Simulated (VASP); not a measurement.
# Hf4Si4O15 (a cell with a defect) in VASP: a series of runs, part 2 of 2

VASP 6.6.1. The steps go on from the part before.

### Step 4. Single point, PBE

Contents of INCAR:

```
SYSTEM = Hf4Si4O15
ALGO = Normal ; EDIFF = 1E-6
ENCUT = 520 ; GGA = PE
GGA_COMPAT = .False. ; ISIF = 2
ISMEAR = -1 ; LASPH = .True.
LCHARG = .False. ; LREAL = .False.
LWAVE = .False. ; NBANDS = 90
NELM = 120 ; PREC = Accurate
SIGMA = 0.01
```

Contents of KPOINTS:

```
k-points
0
Gamma
  1 1 1
  0 0 0
```

Contents of POSCAR:

```
Hf4Si4O15
1.0
    6.6465279200      0.0000000000      0.0000000000
    0.0000000000      6.6465279200      0.0000000000
    0.0000000000      0.0000000000      6.0147349600
Hf Si O
4 4 15
Direct
    0.0140411657      0.0013567986      0.0013588296
    0.4974173042      0.5013527424      0.5252279645
    0.0102691211      0.5013622210      0.2213106660
    0.5098702722      0.0013470191      0.7516397697
   -0.1139051862      0.5013513883      0.7705955509
    0.5103783571      0.0013664277      0.2539606500
    0.0115379038      0.0013321241      0.4948031825
    0.5028845196      0.5013438656      0.0111476234
    0.0166920235      0.8164628307      0.3161349607
    0.4801588195      0.3162046448      0.8295685567
    0.6955336765      0.0013765082      0.0768529292
    0.3240880089      0.0013274600      0.0778110762
    1.0092052694      0.5010924561      0.5478467500
    0.0167689057      0.1860742955      0.3159916460
    0.4802388613      0.6865170891      0.8296009771
    0.3168774773      0.5013853910      0.1882756277
    0.8163044021      0.0013862877      0.6616745420
   -0.0215641914      0.6917908200      0.9224901907
    0.5065634329      0.1917017449      0.4289854860
   -0.0214314905      0.3109438529      0.9225463860
    0.5066102242      0.8110141212      0.4289763418
    0.1968197555      0.0012905987      0.6748807765
    0.6871684066      0.5013003842      0.1953876618
```

Run with:

```
$ cat potpaw_PBE.64/Hf_pv/POTCAR potpaw_PBE.64/Si/POTCAR potpaw_PBE.64/O/POTCAR > POTCAR
$ mpirun -np 1 vasp_gam > vasp.out
```

Wall time 51 s (1 thread of Intel Xeon 8481C, shared host); peak memory 0.32 GiB.

It converged, with:

```
Free energy   : -202.9292 eV
Pressure      : -0.1 GPa
Largest force : 2.129 eV/Å
```

Forces on the atoms (eV/Å):
```
Hf  -0.083  0.000  0.072
Hf  -0.174  0.000  0.324
Hf  -0.016 -0.002 -0.262
Hf  -0.041  0.000  0.063
Si  -0.050 -0.004 -0.546
Si  -0.048 -0.002  0.074
Si  -0.016 -0.001 -0.029
Si  -0.222  0.000  0.159
O   -0.061 -0.043 -0.267
O   -0.125 -0.092  0.004
O    0.033  0.000 -0.120
O   -0.186  0.000 -0.080
O    2.099  0.003 -0.360
O   -0.061  0.043 -0.268
O   -0.126  0.090  0.003
O   -0.240  0.000  0.242
O   -0.197  0.001  0.079
O   -0.364  0.073  0.205
O    0.000  0.149  0.195
O   -0.367 -0.071  0.207
O   -0.001 -0.148  0.196
O    0.101  0.001  0.126
O    0.144  0.001 -0.016
```

Stress tensor (GPa, compression positive):
```
 1.28  0.00 -3.41
 0.00 -4.59  0.00
-3.41  0.00  2.92
```

Levels at points of the mesh, in eV from the Fermi level:
```csv
k point,band 70,band 71,band 72,band 73,band 74,band 75,band 76,band 77
"(0.00, 0.00, 0.00)",-2.01,-1.76,-1.39,-0.34,2.86,3.06,3.57,3.79
```

Caveat: the k points lie up to 1.04 Å⁻¹ apart, too coarse for converged energies, forces and pressures; spin-orbit coupling is left out, which moves the levels of the heavy elements.

### Step 5. Single point, PBE

Contents of INCAR:

```
  ALGO = Normal
  EDIFF = 1E-6
  ENCUT = 520
  GGA = PE
  GGA_COMPAT = False
  ISIF = 2
  ISMEAR = -1
  LASPH = True
  LCHARG = True
  LELF = True
  LREAL = False
  LVHAR = True
  LWAVE = False
  NBANDS = 90
  NELM = 120
  PREC = Accurate
  SIGMA = 0.01
```

Contents of KPOINTS:

```
k-points
0
Gamma
  1 1 1
```

Contents of POSCAR:

```
Hf4Si4O15
1.0
    6.6465279200      0.0000000000      0.0000000000
    0.0000000000      6.6465279200      0.0000000000
    0.0000000000      0.0000000000      6.0147349600
Hf Si O
4 4 15
Direct
    0.0035801671      0.0004442048     -0.0024205531
    0.4912203936      0.5004338056      0.5214907668
    0.0066644746      0.5004485496      0.2399599969
    0.5043655925      0.0004472831      0.7523950373
   -0.0325620498      0.5004444278      0.7291143384
    0.5034880968      0.0004384930      0.2546162502
    0.0044111163      0.0004495577      0.4970227799
    0.5085590104      0.5004521664      0.0109593263
    0.0027091011      0.8121021150      0.3233740802
    0.5048527020      0.3144300544      0.8312604731
    0.6897682417      0.0004380109      0.0781022446
    0.3143911689      0.0004323156      0.0808834435
    1.1777193821      0.5004299106      0.5636361297
    0.0027061532      0.1887841377      0.3233562505
    0.5048373349      0.6864601249      0.8312495838
    0.3174516925      0.5004603420      0.1767476938
    0.8145188622      0.0004585324      0.6690458840
   -0.0073600612      0.6868853336      0.9148662071
    0.5050506376      0.1898970039      0.4290264597
   -0.0073418613      0.3140121244      0.9148783124
    0.5050582573      0.8109879399      0.4290345982
    0.1930614851      0.0004524813      0.6716262898
    0.6933708053      0.5004357141      0.1884779448
```

Run with:

```
$ cat potpaw_PBE.64/Hf_pv/POTCAR potpaw_PBE.64/Si/POTCAR potpaw_PBE.64/O/POTCAR > POTCAR
$ mpirun -np 1 vasp_gam > vasp.out
```

Run time: 54 s. Hardware: 1 thread of Intel Xeon 8481C, shared host; peak memory 0.32 GiB.

The run converged. Its results:

```yaml
Free_energy: -204.9591 eV
Pressure: -4.1 GPa
Largest_force: 0.197 eV/Å
```

Forces in eV/Å, atoms in the order of the input:
```
Hf  -0.007  0.000  0.009
Hf  -0.118  0.001  0.011
Hf   0.053  0.000 -0.031
Hf   0.009  0.000 -0.011
Si  -0.035  0.000 -0.047
Si  -0.002  0.000  0.003
Si   0.002  0.000  0.006
Si  -0.007 -0.001 -0.015
O    0.002 -0.135 -0.118
O    0.000 -0.110 -0.130
O    0.136  0.000 -0.119
O   -0.139  0.000 -0.120
O    0.111  0.000 -0.117
O    0.002  0.135 -0.118
O    0.001  0.110 -0.130
O   -0.164  0.000  0.109
O   -0.141  0.000  0.115
O    0.007  0.131  0.123
O   -0.005  0.121  0.121
O    0.006 -0.131  0.123
O   -0.005 -0.121  0.121
O    0.132  0.000  0.115
O    0.161  0.001  0.098
```

Stress tensor (GPa, compression positive):
```
-5.33  0.00 -0.96
 0.00 -6.58  0.00
-0.96  0.00 -0.53
```

Levels at points of the mesh, in eV from the Fermi level:
| k point | band 71 | band 72 | band 73 | band 74 | band 75 | band 76 |
| --- | --- | --- | --- | --- | --- | --- |
| (0.00, 0.00, 0.00) | -1.78 | -1.31 | -0.34 | 3.77 | 3.97 | 4.20 |

Caveat: the k points lie up to 1.04 Å⁻¹ apart, too coarse for converged energies, forces and pressures; spin-orbit coupling is left out, which moves the levels of the heavy elements.

### Step 6. Single point, PBE

Contents of INCAR:

```
PREC     = Accurate       # precision mode
ENCUT    = 520            # plane-wave cutoff, eV
EDIFF    = 1E-6           # SCF threshold, eV
ISMEAR   = -1             # smearing method
SIGMA    = 0.01           # smearing width, eV
LREAL    = F              # projectors in reciprocal space
LASPH    = T              # aspherical terms in the spheres
NELM     = 120            # most SCF steps
ALGO     = Normal         # electronic algorithm
ISIF     = 2              # what is computed and relaxed
LWAVE    = F              # write WAVECAR
LCHARG   = F              # write CHGCAR
GGA      = PE             # functional
NELECT   = 144.0        
NBANDS   = 90             # bands
GGA_COMPAT= F
```

Contents of KPOINTS:

```
regular mesh
0
Gamma
  1 1 1
```

Contents of POSCAR:

```
Hf4Si4O15
1.0
    6.6465279200      0.0000000000      0.0000000000
    0.0000000000      6.6465279200      0.0000000000
    0.0000000000      0.0000000000      6.0147349600
Hf Si O
4 4 15
Direct
   -0.0213113701      0.0001111918     -0.0031388315
    0.4935910747      0.5001435874      0.5206010924
   -0.0009987232      0.5001110093      0.2474558511
    0.4903254168      0.0001426654      0.7543196633
    0.1151539083      0.5001232766      0.8296497053
    0.4817649140      0.0001399673      0.2542221270
   -0.0089298527      0.0001196652      0.5034269361
    0.5364762520      0.5001405828     -0.0065820593
   -0.0105884922      0.8018762704      0.3384653634
    0.5522886259      0.3176946546      0.8124072417
    0.6761289341      0.0001454269      0.0877690169
    0.3001202191      0.0001478771      0.0704093256
    1.1871086911      0.5001348056      0.5718640993
   -0.0105969757      0.1983972636      0.3385180686
    0.5522621663      0.6825934279      0.8124129967
    0.2903859109      0.5001337044      0.0556502812
    0.8000412780      0.0001154409      0.6716641133
   -0.0116759001      0.6874925413      0.9221858811
    0.4760044733      0.1953241993      0.4231089273
   -0.0116475025      0.3127428384      0.9222102588
    0.4760004075      0.8049424056      0.4230879075
    0.1794490230      0.0001120147      0.6774095251
    0.6797561629      0.5001293258      0.2177395108
```

Potentials or basis: VASP PAW PBE potentials, release 64 (Hf_pv, Si, O).

Run with:

```
$ cat potpaw_PBE.64/Hf_pv/POTCAR potpaw_PBE.64/Si/POTCAR potpaw_PBE.64/O/POTCAR > POTCAR
$ mpirun -np 1 vasp_gam > vasp.out
```

OUTCAR:

```text
PREC = Accurate
   ENCUT = 520
   EDIFF = 1E-6
   ISMEAR = -1
   LREAL = F
   LASPH = T
   NELM = 120
   ISIF = 2
   GGA = PE
   NELECT = 144.0

 ion  position               nearest neighbor table
   1  0.979  0.000  0.997-  11 2.08  18 2.13  20 2.13  12 2.18  17 2.29  22 2.34   9 2.44  14 2.44
                             7 2.97   7 3.05   4 3.56   3 3.65   3 3.65   4 3.70
   2  0.494  0.500  0.521-  13 2.06  21 2.11  19 2.11  15 2.17  10 2.17  23 2.20   8 2.86   5 3.13
                             8 3.18   4 3.61   4 3.61   3 3.67   3 3.74
   3  0.999  0.500  0.247-  14 2.08   9 2.08  23 2.13  16 2.25  13 2.32  20 2.32  18 2.32   5 2.63
                             8 3.43   1 3.65   1 3.65   2 3.67   2 3.74
   4  0.490  0.000  0.754-  22 2.12  17 2.12  15 2.18  10 2.18  12 2.28  11 2.36  19 2.38  21 2.38
                             6 3.01   6 3.01   1 3.56   2 3.61   2 3.61   1 3.70
   5  0.115  0.500  0.830-  18 1.60  20 1.60  13 1.62  16 1.79   3 2.63   8 2.97   2 3.13
   6  0.482  0.000  0.254-  11 1.63  12 1.64  21 1.65  19 1.65   4 3.01   4 3.01
   7  0.991  0.000  0.503-  17 1.62  22 1.63  14 1.65   9 1.65   1 2.97   1 3.05
   8  0.536  0.500  0.993-  15 1.63  10 1.63  23 1.65  16 1.68   2 2.86   5 2.97   2 3.18   3 3.43

   9  0.989  0.802  0.338-   7 1.65   3 2.08   1 2.44
  10  0.552  0.318  0.812-   8 1.63   2 2.17   4 2.18
[... 230 lines left out ...]
      6     -26.8851      2.00000
[... 76 lines left out ...]
     83       9.2152      0.00000
     84       9.4085      0.00000
 [bands above 84 left out]

------------------------ aborting loop because EDIFF is reached ----------------------------------------

  FORCE on cell =-STRESS in cart. coord.  units (eV):
  Direction    XX          YY          ZZ          XY          YZ          ZX
  --------------------------------------------------------------------------------------
  -------------------------------------------------------------------------------------
  Total      -20.8773038    -31.8517622    -13.2632187      0.0000071      0.0001499     -4.5634283
  in kB     -125.8864050   -192.0604251    -79.9748351      0.0000426      0.0009038    -27.5166557
  external PRESSURE =    -132.6405551 kB  Pullay stress =       0.0000000 kB

 VOLUME and BASIS-vectors are now :
 -----------------------------------------------------------------------------
  energy-cutoff  :      520.00
  volume of cell :      265.71
      direct lattice vectors                 reciprocal lattice vectors
     6.646527920  0.000000000  0.000000000     0.150454495  0.000000000  0.000000000
     0.000000000  6.646527920  0.000000000     0.000000000  0.150454495  0.000000000
     0.000000000  0.000000000  6.014734960     0.000000000  0.000000000  0.166258365

 POSITION                                       TOTAL-FORCE (eV/Angst)
 -----------------------------------------------------------------------------------
      6.50488      0.00074      5.99586        -0.039192      0.000006     -0.051384
      3.28067      3.32422      3.13128        -0.061763     -0.000001      0.040882
      6.63989      3.32400      1.48838        -0.008947      0.000078     -0.061631
      3.25896      0.00095      4.53703         0.055677      0.000002     -0.008855
      0.76537      3.32408      4.99012         0.025870      0.000038     -0.002187
      3.20206      0.00093      1.52908         0.009638      0.000000      0.013619
[... 15 lines left out ...]
      1.19271      0.00074      4.07444         0.149228      0.000013      0.115077
      4.51802      3.32412      1.30965         0.094029      0.000140      0.139842
 -----------------------------------------------------------------------------------
    total drift:                               -0.001138      0.000145     -0.000014

  FREE ENERGIE OF THE ION-ELECTRON SYSTEM (eV)
  ---------------------------------------------------
  free  energy   TOTEN  =      -213.9720710303 eV

  energy  without entropy=     -213.9720710303  energy(sigma->0) =     -213.97207103
```

Wall time 39 s (1 thread of Intel Xeon 8481C, shared host); peak memory 0.32 GiB.

Results:

| Property | Result |
| --- | --- |
| Free energy | -213.9721 eV |
| Largest force | 0.217 eV/Å |

Forces in eV/Å, atoms in the order of the input:
```
Hf  -0.039  0.000 -0.051
Hf  -0.062  0.000  0.041
Hf  -0.009  0.000 -0.062
Hf   0.056  0.000 -0.009
Si   0.026  0.000 -0.002
Si   0.010  0.000  0.014
Si  -0.009  0.000 -0.008
Si   0.016  0.000  0.043
O    0.007 -0.153 -0.104
O   -0.052 -0.115 -0.151
O    0.157  0.000 -0.120
O   -0.119  0.000 -0.127
O    0.115  0.000 -0.124
O    0.007  0.153 -0.104
O   -0.052  0.115 -0.151
O   -0.087  0.000  0.065
O   -0.150  0.000  0.132
O   -0.037  0.176  0.122
O    0.008  0.140  0.110
O   -0.037 -0.176  0.122
O    0.008 -0.140  0.110
O    0.149  0.000  0.115
O    0.094  0.000  0.140
```

Caveat: the k points lie up to 1.04 Å⁻¹ apart, too coarse for converged energies, forces and pressures; the cell carries a net charge on a neutralising background, which shifts energy and pressure; the cell is charged against a uniform background, so pressure and absolute levels hang on convention; spin-orbit coupling is left out, which moves the levels of the heavy elements.

### Step 7. Summary

| cell | pressure (GPa) | largest force (eV/Å) |
| --- | --- | --- |
| as given, atomic positions A | -0.9 | 4.71 |
| as given, atomic positions B | 0.9 | 0.20 |
| as given, atomic positions C | -0.1 | 2.13 |
| as given, atomic positions D | -4.1 | 0.20 |

Alike in all rows: task single point; level PBE; potentials or basis VASP PAW PBE potentials, release 64 (Hf_pv, Si, O); no spin polarisation; k mesh 1 × 1 × 1; cutoff (eV) 520; smearing fermi-dirac 0.01 eV.

Caveats: all runs use coarse meshes; spin-orbit coupling is left out, which moves the levels of the heavy elements.

Absolute energies hang on the potentials; compare differences alone.
